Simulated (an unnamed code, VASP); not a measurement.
**One calculation of MgFeC4N4, two programs**

```
Mg Fe C N
1.0
     6.11657    0.00000    0.00000
     0.00000    6.11657    0.00000
     0.00000    0.00000    6.11657
Mg Fe C N
1 1 4 4
Cartesian
  0.0000 0.0000 0.0000
  3.0583 3.0583 3.0583
  1.2542 1.2542 1.2542
  1.2542 4.8624 4.8624
  4.8624 1.2542 4.8624
  4.8624 4.8624 1.2542
  1.9287 1.9287 1.9287
  1.9287 4.1878 4.1878
  4.1878 1.9287 4.1878
  4.1878 4.1878 1.9287
```

Alike in both runs: functional PBE; k mesh 4 × 4 × 4; occupations gaussian, width 0.1 eV; collinear spin.

The unnamed code relaxed the structure, and its values are those at the end. VASP's run is a single point on that final structure, the one shown.

|  | VASP | unnamed code |
| --- | --- | --- |
| version | VASP 6.6.1 | unnamed code |
| potentials or method | VASP PAW PBE potentials, release 64 (Mg_sv, Fe_sv, C, N) | scalar-relativistic, plane waves, PAW |
| plane-wave cutoff (eV) | 840 | 420 |
| valence electrons in the cell | 62 | 62 |

|  | VASP | unnamed code | unnamed code less VASP |
| --- | --- | --- | --- |
| gap on the k mesh at the Fermi level (eV) | none | none | - |
| pressure (GPa) | 0.6 | 0.3 | -0.28 |
| rms of the force components (eV/Å) | 0.182 | 0.018 | -0.1644 |
| net moment per atom (μB) | 0.40 | 0.40 | 0.000 |
| size of the moment on the site where the two differ most (μB) | 3.25 | 3.10 | -0.152 |

Site moments also hang on the region over which each program counts them. A gap of «none» marks a metal or a gap that the smearing closes. One of these differences is far larger than is usual between the two programs; its cause wasn't traced. With one functional, cell and mesh, what is left measures potentials, basis and numerics.

Noted on VASP's run: the standard files for N, O and F lose accuracy on very short bonds.

Time and hardware:

|  | unnamed code | VASP |
| --- | --- | --- |
| wall time | 29 s | not given |
| run on | 1 thread | 1 core |
| processor | AMD EPYC 9R45 (Zen 5) | Intel Xeon Platinum 8488C (Sapphire Rapids) |
| launch command | `dft run input.yaml --threads 1 --pin off --max-ram 2560MiB --backend cpu --events-out ev --progress --plain --runs-dir out` | `mpirun -np 1 vasp_std > vasp.out` |

Each time is that of a single run on a host shared with other jobs, which can slow it. The unnamed code's time covers its whole relaxation, of 5 steps. The unnamed code was a development build.
